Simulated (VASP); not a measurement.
# Rb (I4/mmm) in VASP: a series of runs, part 2 of 2

VASP 6.6.1.

### Step 3. Single point, PBEsol (strain -0.030 along x and y, +0.000 along z)

Contents of INCAR:

```
PREC = Accurate
ENCUT = 520
EDIFF = 1E-6
ISMEAR = 0
SIGMA = 0.15
LREAL = F
LASPH = T
NELM = 60
ALGO = Fast
ISIF = 2
LWAVE = F
LCHARG = F
GGA = PS
NBANDS = 10
```

Contents of KPOINTS:

```
Automatic mesh
0
Gamma
  12 12 12
```

Contents of POSCAR:

```
Rb
1.0
    0.0000000000      3.5306881299      3.6398846700
    3.5306881299      0.0000000000      3.6398846700
    3.5306881299      3.5306881299      0.0000000000
Rb
1
Direct
    0.0000000000      0.0000000000      0.0000000000
```

Potentials or basis: VASP PAW PBE potentials, release 64 (Rb_sv).

On the command line:

```console
$ cat potpaw_PBE.64/Rb_sv/POTCAR > POTCAR
$ mpirun -np 1 vasp_std > vasp.out
```

OUTCAR:

```text
PREC = Accurate
   ENCUT = 520
   EDIFF = 1E-6
   ISMEAR = 0
   LREAL = F
   LASPH = T
   NELM = 60
   ISIF = 2
   GGA = PS

 ion  position               nearest neighbor table
   1  0.000  0.000  0.000-

  LATTYP: Found a body centered tetragonal cell.
 ALAT       =     4.9931470378
 C/A-ratio  =     1.4579521262

  Lattice vectors:

 A1 = (  -3.5306881299,   0.0000000000,   3.6398846700)
 A2 = (   3.5306881299,   0.0000000000,   3.6398846700)
 A3 = (   0.0000000000,   3.5306881299,  -3.6398846700)

Analysis of symmetry for initial positions (statically):
=====================================================================
 Subroutine PRICEL returns:
 Original cell was already a primitive cell.

 Routine SETGRP: Setting up the symmetry group for a
 body centered tetragonal supercell.

 Subroutine GETGRP returns: Found 16 space group operations
 (whereof 16 operations were pure point group operations)
 out of a pool of 16 trial point group operations.

The static configuration has the point symmetry D_4h.

Analysis of symmetry for dynamics (positions and initial velocities):
=====================================================================
 Subroutine PRICEL returns:
 Original cell was already a primitive cell.

 Routine SETGRP: Setting up the symmetry group for a
 body centered tetragonal supercell.

 Subroutine GETGRP returns: Found 16 space group operations
 (whereof 16 operations were pure point group operations)
 out of a pool of 16 trial point group operations.

The dynamic configuration has the point symmetry D_4h.

 Subroutine INISYM returns: Found 16 space group operations
 (whereof 16 operations are pure point group operations),
 and found     1 'primitive' translations

----------------------------------------------------------------------------------------

                                     Primitive cell

  volume of cell :      90.7478

  direct lattice vectors                    reciprocal lattice vectors
     0.000000000  3.530688130  3.639884670    -0.141615453  0.141615453  0.137366990
     3.530688130  0.000000000  3.639884670     0.141615453 -0.141615453  0.137366990
     3.530688130  3.530688130  0.000000000     0.141615453  0.141615453 -0.137366990

  length of vectors
     5.070948539  5.070948539  4.993147038     0.242857084  0.242857084  0.242857084

  position of ions in fractional coordinates (direct lattice)
     0.000000000  0.000000000  0.000000000

  ion indices of the primitive-cell ions
   primitive index   ion index
                 1           1

----------------------------------------------------------------------------------------

 KPOINTS: Automatic mesh

Automatic generation of k-mesh.
 Grid dimensions read from file:
 generate k-points for:   12   12   12

 Generating k-lattice:

  Cartesian coordinates                     Fractional coordinates (reciprocal lattice)
    -0.011801288  0.011801288  0.011447249     0.083333333 -0.000000000  0.000000000
     0.011801288 -0.011801288  0.011447249    -0.000000000  0.083333333  0.000000000
     0.011801288  0.011801288 -0.011447249     0.000000000  0.000000000  0.083333333

  Length of vectors
     0.020238090  0.020238090  0.020238090

  Shift w.r.t. Gamma in fractional coordinates (k-lattice)
     0.000000000  0.000000000  0.000000000

 Subroutine IBZKPT returns following result:
 ===========================================

 Found    163 irreducible k-points:

 Following reciprocal coordinates:
            Coordinates               Weight
  0.000000  0.000000  0.000000      1.000000
  0.083333  0.000000  0.000000      8.000000
  0.166667  0.000000  0.000000      8.000000
  0.250000  0.000000  0.000000      8.000000
  0.333333  0.000000  0.000000      8.000000
  0.416667  0.000000  0.000000      8.000000
[... 16 lines left out ...]
  0.500000  0.166667  0.000000      8.000000
 -0.416667  0.166667  0.000000      8.000000
 [... further k-points ...]
   k-points           NKPTS =    163   k-points in BZ     NKDIM =    163   number of bands    NBANDS=     10
   number of dos      NEDOS =    301   number of ions     NIONS =      1
   total plane-waves  NPLWV =  64000
   dimension x,y,z NGX =    40 NGY =   40 NGZ =   40
   dimension x,y,z NGXF=    80 NGYF=   80 NGZF=   80
   ions per type =               1
   NGX,Y,Z   is equivalent  to a cutoff of  13.11, 13.11, 13.32 a.u.
   NGXF,Y,Z  is equivalent  to a cutoff of  26.23, 26.23, 26.64 a.u.
 SYSTEM =  unknown system
   PREC   = accura    normal or accurate (medium, high low for compatibility)
   ISTART =      0    job   : 0-new  1-cont  2-samecut
   ICHARG =      2    charge: 1-file 2-atom 10-const
   ISPIN  =      1    spin polarized calculation?
   LNONCOLLINEAR =      F non collinear calculations
   LSORBIT =      F    spin-orbit coupling
   LASPH  =      T    aspherical Exc in radial PAW
   ENCUT  =  520.0 eV  38.22 Ry    6.18 a.u.   9.43  9.43  9.28*2*pi/ulx,y,z
   NELM   =     60;   NELMIN=  2; NELMDL= -5     # of ELM steps
   EDIFF  = 0.1E-05   stopping-criterion for ELM
   LREAL  =      F    real-space projection
   EDIFFG = 0.1E-04   stopping-criterion for IOM
   NSW    =      0    number of steps for IOM
   IBRION =     -1    ionic relax: 0-MD 1-quasi-New 2-CG
   NFREE  =      0    steps in history (QN), initial steepest desc. (CG)
   ISIF   =      2    stress and relaxation
   ISYM   =      2    0-nonsym 1-usesym 2-fastsym
   POTIM  = 0.5000    time-step for ionic-motion
   TEBEG  =    0.0;   TEEND  =   0.0 temperature during run
   PSTRESS=    0.0 pullay stress
   NELECT =       9.0000    total number of electrons
   NUPDOWN=      -1.0000    fix difference up-down
   EMIN   =  10.00;   EMAX   =-10.00  energy-range for DOS
   EFERMI =   0.00;   METHOD = LEGACY
   ISMEAR =     0;   SIGMA  =   0.15  broadening in eV -4-tet -1-fermi 0-gaus
   EFERMI_NEDOS =   21; number of points for ismear=-14 and -15
   IALGO  =     68    algorithm
   IMIX   =      4    mixing-type and parameters
     AMIX     =   0.40;   BMIX     =  1.00
     AMIX_MAG =   1.60;   BMIX_MAG =  1.00
  volume/ion in A,a.u.               =      90.75       612.40
  Fermi-wavevector in a.u.,A,eV,Ry     =   0.757781  1.431998  7.812896  0.574232
  Thomas-Fermi vector in A             =   1.856204
   LORBIT       =      0    0 simple, 1 ext, 2 COOP (PROOUT), +10 PAW based schemes
   GGA     = PS    functional components
   LHFCALC =     F    Hartree Fock is set to
   AEXX    =    0.0000 exact exchange contribution
   IVDW    =     0    specifies the selected vdW correction
   LEPSILON=     F    determine dielectric tensor
   LRPA    =     F    only Hartree local field effects (RPA)
 non-spin polarized calculation
 RMM-DIIS sequential band-by-band and
 Gauss-broadening in eV      SIGMA  =   0.15
  energy-cutoff  :      520.00
  volume of cell :       90.75
 maximum number of plane-waves:      2473
 NGX is ok and might be reduce to    40

 number of electron       9.0000000 magnetization

 Free energy of the ion-electron system (eV)
  ---------------------------------------------------
  ext. energy  EPLUGINS =         0.00000000
  ---------------------------------------------------
  free energy    TOTEN  =        -1.02899801 eV

  energy without entropy =       -1.01913720  energy(sigma->0) =       -1.02406760

 E-fermi :  -0.0571     XC(G=0):  -5.5272

 val. band max:       -0.0694590192   @ k =  -0.4167   0.0833   0.0000
 cond. band min:      -0.0318000097   @ k =   0.5000   0.3333   0.0833
 fundamental gap:      0.0376590095
 Fermi energy:        -0.0570963806

 k-point     1 :       0.0000    0.0000    0.0000
  band No.  band energies     occupation
      1     -28.8985      2.00000
      2     -12.9466      2.00000
      3     -12.9460      2.00000
      4     -12.9460      2.00000
      5      -2.0271      2.00000
      6       3.4831      0.00000
      7       3.5904      0.00000
      8       3.5904      0.00000
      9       4.7729      0.00000
     10       5.0104      0.00000
[... 287 lines left out ...]
 k-point    24 :      -0.4167    0.1667    0.0000
  band No.  band energies     occupation
      1     -28.8943      2.00000
      2     -13.0337      2.00000
      3     -12.9781      2.00000
      4     -12.9604      2.00000
      5       0.3000      0.00076
      6       0.7720      0.00000
      7       2.5492      0.00000
      8       3.6066      0.00000
      9       4.8224      0.00000
     10       5.4577      0.00000

 [... further k-points ...]

------------------------ aborting loop because EDIFF is reached ----------------------------------------

  FORCE on cell =-STRESS in cart. coord.  units (eV):
  Direction    XX          YY          ZZ          XY          YZ          ZX
  --------------------------------------------------------------------------------------
  -------------------------------------------------------------------------------------
  Total       -0.0656848     -0.0656848     -0.0801971      0.0000000      0.0000000     -0.0000000
  in kB       -1.1596822     -1.1596822     -1.4159007      0.0000000      0.0000000     -0.0000000
  external PRESSURE =      -1.2450884 kB  Pullay stress =       0.0000000 kB

 VOLUME and BASIS-vectors are now :
 -----------------------------------------------------------------------------
  energy-cutoff  :      520.00
  volume of cell :       90.75
      direct lattice vectors                 reciprocal lattice vectors
     0.000000000  3.530688130  3.639884670    -0.141615453  0.141615453  0.137366990
     3.530688130  0.000000000  3.639884670     0.141615453 -0.141615453  0.137366990
     3.530688130  3.530688130  0.000000000     0.141615453  0.141615453 -0.137366990

 POSITION                                       TOTAL-FORCE (eV/Angst)
 -----------------------------------------------------------------------------------
      0.00000      0.00000      0.00000         0.000000      0.000000      0.000000
 -----------------------------------------------------------------------------------
    total drift:                               -0.000000     -0.000000     -0.000000

  FREE ENERGIE OF THE ION-ELECTRON SYSTEM (eV)
  ---------------------------------------------------
  free  energy   TOTEN  =        -1.0289980078 eV

  energy  without entropy=       -1.0191372022  energy(sigma->0) =       -1.02406760
```

Run time: 1.9 min. Hardware: 1 thread of Intel Xeon Platinum 8488C (Sapphire Rapids), shared host; peak memory 0.32 GiB.

Results:

| Quantity | Value |
| --- | --- |
| Free energy | -1.0290 eV |
| Pressure | -0.1 GPa |
| Band gap on the k mesh | zero (an odd number of electrons rules out a gap without spin polarisation) |

Caveat: the cell differs from its parent crystal (strain -0.030 along x and y, +0.000 along z); the PAW data sets were made with another functional, which shifts forces and pressure a little.

### Step 4. Single point, PBEsol (strain -0.015 along x and y, -0.030 along z)

Contents of INCAR:

```
SYSTEM = Rb
ALGO = Fast
EDIFF = 1E-6
ENCUT = 520
GGA = PS
ISIF = 2
ISMEAR = 0
LASPH = .True.
LCHARG = .False.
LREAL = .False.
LWAVE = .False.
NBANDS = 10
NELM = 60
PREC = Accurate
SIGMA = 0.15
```

Contents of KPOINTS:

```
k-points
0
Gamma
  12 12 12
  0 0 0
```

Contents of POSCAR:

```
Rb
1.0
    0.0000000000      3.5852864000      3.5306881299
    3.5852864000      0.0000000000      3.5306881299
    3.5852864000      3.5852864000      0.0000000000
Rb
1
Direct
    0.0000000000      0.0000000000      0.0000000000
```

On the command line:

```console
$ cat potpaw_PBE.64/Rb_sv/POTCAR > POTCAR
$ mpirun -np 1 vasp_std > vasp.out
```

Wall time 1.9 min (1 thread of Intel Xeon Platinum 8488C (Sapphire Rapids), shared host); peak memory 0.32 GiB.

It converged, with:

```yaml
Free_energy: -1.0291 eV
Pressure: -0.1 GPa
Band_gap_on_the_k_mesh: zero (an odd number of electrons rules out a gap without spin polarisation)
```

Levels at points of the mesh, in eV from the Fermi level:
```
           k point  band 2  band 3  band 4  band 5  band 6  band 7  band 8  band 9
(0.00, 0.00, 0.00)  -12.89  -12.89  -12.89   -1.97    3.59    3.59    3.65    4.90
(0.50, 0.00, 0.00)  -12.98  -12.90  -12.90    0.14    0.67    3.36    3.44    5.60
(0.50, 0.50, 0.00)  -12.98  -12.93  -12.93    0.67    1.48    1.81    4.44    4.44
(0.50, 0.00, 0.50)  -12.98  -12.92  -12.92    0.62    1.38    1.85    4.51    4.54
```

Caveat: the cell differs from its parent crystal (strain -0.015 along x and y, -0.030 along z); the PAW data sets were made with another functional, which shifts forces and pressure a little.

### Step 5. Summary

| cell | gap on the mesh (eV) | pressure (GPa) |
| --- | --- | --- |
| a = 5.032, b = 5.032, c = 4.993 Å, angles 60.3, 60.3, 59.5°, 1 atom | none | -0.1 |
| a = 5.071, b = 5.071, c = 4.993 Å, angles 60.5, 60.5, 59.0°, 1 atom | none | -0.1 |
| a = 5.032, b = 5.032, c = 5.070 Å, angles 59.7, 59.7, 60.5°, 1 atom | none | -0.1 |

Alike in all rows: task single point; level PBEsol; potentials or basis VASP PAW PBE potentials, release 64 (Rb_sv); no spin polarisation; k mesh 12 × 12 × 12; cutoff (eV) 520; smearing gaussian 0.15 eV.

Caveats: the PAW data sets were made with another functional, which shifts forces and pressure a little.

Absolute energies hang on the potentials; compare differences alone.

The gap in the log of VASP goes by the Fermi energy; the results here count the filled bands.